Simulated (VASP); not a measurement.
# Sn (Fd-3m) in VASP: further runs, part 2 of 4

VASP 6.6.1. The steps go on from the part before.

## 3. Electric field gradients, PBE (volume scaled by 0.97)

INCAR reads:

```
PREC = Accurate
ENCUT = 520
EDIFF = 1E-8
ISMEAR = -1
SIGMA = 0.05
LREAL = F
LASPH = T
NELM = 60
ALGO = Normal
ISIF = 2
LWAVE = F
LCHARG = F
GGA = PE
LEFG = T
NBANDS = 21
```

KPOINTS reads:

```
regular mesh
0
Gamma
  9 9 9
```

POSCAR reads:

```
Sn
1.0
    0.0000000000      3.2942374582      3.2942374582
    3.2942374582      0.0000000000      3.2942374582
    3.2942374582      3.2942374582      0.0000000000
Sn
2
Direct
    0.0000000000      0.0000000000      0.0000000000
    0.2500000000      0.2500000000      0.2500000000
```

Potentials or basis: VASP PAW PBE potentials, release 64 (Sn_d).

Launch:

```console
> cat potpaw_PBE.64/Sn_d/POTCAR > POTCAR
> mpirun -np 1 vasp_std > vasp.out
```

OUTCAR:

```text
PREC = Accurate
   ENCUT = 520
   EDIFF = 1E-8
   ISMEAR = -1
   LREAL = F
   LASPH = T
   NELM = 60
   ISIF = 2
   GGA = PE

 ion  position               nearest neighbor table
   1  0.000  0.000  0.000-   2 2.85   2 2.85   2 2.85   2 2.85
   2  0.250  0.250  0.250-   1 2.85   1 2.85   1 2.85   1 2.85

  LATTYP: Found a face centered cubic cell.
 ALAT       =     6.5884749164

  Lattice vectors:

 A1 = (   0.0000000000,   3.2942374582,   3.2942374582)
 A2 = (   3.2942374582,   0.0000000000,   3.2942374582)
 A3 = (   3.2942374582,   3.2942374582,   0.0000000000)

Analysis of symmetry for initial positions (statically):
=====================================================================
 Subroutine PRICEL returns:
 Original cell was already a primitive cell.

 Routine SETGRP: Setting up the symmetry group for a
 face centered cubic supercell.

 Subroutine GETGRP returns: Found 48 space group operations
 (whereof 24 operations were pure point group operations)
 out of a pool of 48 trial point group operations.

The static configuration has the point symmetry T_d .
 The point group associated with its full space group is O_h .

Analysis of symmetry for dynamics (positions and initial velocities):
=====================================================================
 Subroutine PRICEL returns:
 Original cell was already a primitive cell.

 Routine SETGRP: Setting up the symmetry group for a
 face centered cubic supercell.

 Subroutine GETGRP returns: Found 48 space group operations
 (whereof 24 operations were pure point group operations)
 out of a pool of 48 trial point group operations.

The dynamic configuration has the point symmetry T_d .
 The point group associated with its full space group is O_h .

 Subroutine INISYM returns: Found 48 space group operations
 (whereof 24 operations are pure point group operations),
 and found     1 'primitive' translations

----------------------------------------------------------------------------------------

                                     Primitive cell

  volume of cell :      71.4981

  direct lattice vectors                    reciprocal lattice vectors
     0.000000000  3.294237458  3.294237458    -0.151780194  0.151780194  0.151780194
     3.294237458  0.000000000  3.294237458     0.151780194 -0.151780194  0.151780194
     3.294237458  3.294237458  0.000000000     0.151780194  0.151780194 -0.151780194

  length of vectors
     4.658755291  4.658755291  4.658755291     0.262891007  0.262891007  0.262891007

  position of ions in fractional coordinates (direct lattice)
     0.000000000  0.000000000  0.000000000
     0.250000000  0.250000000  0.250000000

  ion indices of the primitive-cell ions
   primitive index   ion index
                 1           1
                 2           2
[... 66 lines left out ...]
   ISPIN  =      1    spin polarized calculation?
   LNONCOLLINEAR =      F non collinear calculations
   LSORBIT =      F    spin-orbit coupling
   LASPH  =      T    aspherical Exc in radial PAW
   ENCUT  =  520.0 eV  38.22 Ry    6.18 a.u.   8.66  8.66  8.66*2*pi/ulx,y,z
   NELM   =     60;   NELMIN=  2; NELMDL= -5     # of ELM steps
   EDIFF  = 0.1E-07   stopping-criterion for ELM
   LREAL  =      F    real-space projection
   EDIFFG = 0.1E-06   stopping-criterion for IOM
   NSW    =      0    number of steps for IOM
   IBRION =     -1    ionic relax: 0-MD 1-quasi-New 2-CG
   NFREE  =      0    steps in history (QN), initial steepest desc. (CG)
   ISIF   =      2    stress and relaxation
   ISYM   =      2    0-nonsym 1-usesym 2-fastsym
   POTIM  = 0.5000    time-step for ionic-motion
   TEBEG  =    0.0;   TEEND  =   0.0 temperature during run
   PSTRESS=    0.0 pullay stress
   NELECT =      28.0000    total number of electrons
   NUPDOWN=      -1.0000    fix difference up-down
   EMIN   =  10.00;   EMAX   =-10.00  energy-range for DOS
   EFERMI =   0.00;   METHOD = LEGACY
   ISMEAR =    -1;   SIGMA  =   0.05  broadening in eV -4-tet -1-fermi 0-gaus
   EFERMI_NEDOS =   21; number of points for ismear=-14 and -15
   IALGO  =     38    algorithm
   IMIX   =      4    mixing-type and parameters
     AMIX     =   0.40;   BMIX     =  1.00
     AMIX_MAG =   1.60;   BMIX_MAG =  1.00
  volume/ion in A,a.u.               =      35.75       241.25
  Fermi-wavevector in a.u.,A,eV,Ry     =   1.197740  2.263401 19.518666  1.434581
  Thomas-Fermi vector in A             =   2.333647
   LORBIT       =      0    0 simple, 1 ext, 2 COOP (PROOUT), +10 PAW based schemes
   GGA     = PE    functional components
   LHFCALC =     F    Hartree Fock is set to
   AEXX    =    0.0000 exact exchange contribution
   IVDW    =     0    specifies the selected vdW correction
   LEPSILON=     F    determine dielectric tensor
   LRPA    =     F    only Hartree local field effects (RPA)
 non-spin polarized calculation
  energy-cutoff  :      520.00
  volume of cell :       71.50
 maximum number of plane-waves:      1948
   NGX = 17   NGY = 17   NGZ = 17

 number of electron      27.9999987 magnetization

 Free energy of the ion-electron system (eV)
  ---------------------------------------------------
  ext. energy  EPLUGINS =         0.00000000
  ---------------------------------------------------
  free energy    TOTEN  =        -7.68184839 eV

  energy without entropy =       -7.67924567  energy(sigma->0) =       -7.68054703

 E-fermi :   5.1226     XC(G=0):  -8.6784

 val. band max:        5.0996337343   @ k =   0.4444   0.0000   0.0000
 cond. band min:       5.2484308380   @ k =   0.3333   0.0000   0.0000
 fundamental gap:      0.1487971036
 Fermi energy:         5.1225939865

 k-point     1 :       0.0000    0.0000    0.0000
  band No.  band energies     occupation
      1     -16.4278      2.00000
      2     -16.4278      2.00000
      3     -16.4278      2.00000
      4     -16.3743      2.00000
      5     -16.3743      2.00000
      6     -16.1005      2.00000
[... 565 lines left out ...]
     20      14.7632      0.00000
     21      15.2075      0.00000

 [... further k-points ...]
[... 5 lines left out ...]
  --------------------------------------------------------------------------------------
  -------------------------------------------------------------------------------------
  Total        0.5010319      0.5010319      0.5010319      0.0000000      0.0000000     -0.0000000
  in kB       11.2274532     11.2274532     11.2274532      0.0000000      0.0000000     -0.0000000
  external PRESSURE =      11.2274532 kB  Pullay stress =       0.0000000 kB

 VOLUME and BASIS-vectors are now :
 -----------------------------------------------------------------------------
  energy-cutoff  :      520.00
  volume of cell :       71.50
      direct lattice vectors                 reciprocal lattice vectors
     0.000000000  3.294237458  3.294237458    -0.151780194  0.151780194  0.151780194
     3.294237458  0.000000000  3.294237458     0.151780194 -0.151780194  0.151780194
     3.294237458  3.294237458  0.000000000     0.151780194  0.151780194 -0.151780194

 POSITION                                       TOTAL-FORCE (eV/Angst)
 -----------------------------------------------------------------------------------
      0.00000      0.00000      0.00000        -0.000000     -0.000000     -0.000000
      1.64712      1.64712      1.64712         0.000000      0.000000      0.000000
 -----------------------------------------------------------------------------------
    total drift:                                0.000000      0.000000      0.000000

  FREE ENERGIE OF THE ION-ELECTRON SYSTEM (eV)
  ---------------------------------------------------
  free  energy   TOTEN  =        -7.6818483863 eV

  energy  without entropy=       -7.6792456697  energy(sigma->0) =       -7.68054703

 Electric field gradients (V/A^2)
---------------------------------------------------------------------
 ion       V_xx      V_yy      V_zz      V_xy      V_xz      V_yz
---------------------------------------------------------------------
   1       0.000     0.000    -0.000     0.002     0.002     0.002
   2       0.000     0.000    -0.000     0.002     0.002     0.002
---------------------------------------------------------------------

 Electric field gradients after diagonalization (V/A^2)
 (convention: |V_zz| > |V_xx| > |V_yy|)
----------------------------------------------------------------------
 ion       V_xx      V_yy      V_zz     asymmetry (V_yy - V_xx)/ V_zz
----------------------------------------------------------------------
   1      -0.002    -0.002     0.004       0.000
   2      -0.002    -0.002     0.004       0.000
----------------------------------------------------------------------

           NMR quadrupolar parameters

 Cq : quadrupolar parameter    Cq=e*Q*V_zz/h
 eta: asymmetry parameters     (V_yy - V_xx)/ V_zz
 Q  : nuclear electric quadrupole moment in mb (millibarn)
----------------------------------------------------------------------
 ion       Cq(MHz)       eta       Q (mb)
----------------------------------------------------------------------
   1       0.000       0.000       1.000
   2       0.000       0.000       1.000
----------------------------------------------------------------------
```

OSZICAR:

```text
N       E                     dE             d eps       ncg     rms          rms(c)
DAV:   1     0.226653942551E+03    0.22665E+03   -0.14673E+04  1483   0.187E+03
DAV:   2     0.167984436349E+02   -0.20986E+03   -0.20535E+03  1480   0.442E+02
DAV:   3    -0.689492776958E+01   -0.23693E+02   -0.23534E+02  1735   0.139E+02
DAV:   4    -0.769842967149E+01   -0.80350E+00   -0.80300E+00  1660   0.284E+01
DAV:   5    -0.773198026794E+01   -0.33551E-01   -0.33550E-01  2143   0.538E+00    0.302E+00
DAV:   6    -0.769644492368E+01    0.35535E-01   -0.27341E-02  2002   0.204E+00    0.176E+00
DAV:   7    -0.767964690301E+01    0.16798E-01   -0.40724E-02  1585   0.210E+00    0.158E-01
DAV:   8    -0.768139851643E+01   -0.17516E-02   -0.53728E-03  1660   0.804E-01    0.517E-02
DAV:   9    -0.768181788978E+01   -0.41937E-03   -0.50122E-04  1635   0.136E-01    0.126E-02
DAV:  10    -0.768184344868E+01   -0.25559E-04   -0.42733E-05  1845   0.526E-02    0.597E-03
DAV:  11    -0.768184836470E+01   -0.49160E-05   -0.80815E-06  1646   0.147E-02    0.851E-04
DAV:  12    -0.768184837828E+01   -0.13573E-07   -0.25169E-07  1583   0.317E-03    0.548E-04
DAV:  13    -0.768184838632E+01   -0.80445E-08   -0.31106E-08  1350   0.120E-03
   1 F= -.76818484E+01 E0= -.76805470E+01  d E =-.260272E-02
```

It took 22 s on 1 thread of Intel Xeon 6975P-C (Granite Rapids), shared host; peak memory 0.22 GiB.

Results:

```yaml
Free_energy: -7.6818 eV
Pressure: 1.1 GPa
Band_gap_on_the_k_mesh: zero (band 14 reaches 5.26 eV, above the bottom of band 15 at 5.10 eV)
```

Levels at points of the mesh, in eV from the Fermi level:
| k point | band 10 | band 11 | band 12 | band 13 | band 14 | band 15 | band 16 | band 17 | band 18 | band 19 |
| --- | --- | --- | --- | --- | --- | --- | --- | --- | --- | --- |
| (0.00, 0.00, 0.00) | -21.22 | -10.26 | -0.90 | 0.14 | 0.14 | 0.14 | 2.20 | 2.20 | 2.20 | 5.04 |

Caveat: without QUAD_EFG the Cq values of the log hold for a quadrupole moment of 1 mb, not for the nuclei; spin-orbit coupling is left out, which moves the levels of the heavy elements.

(Continued in part 3 of 4.)
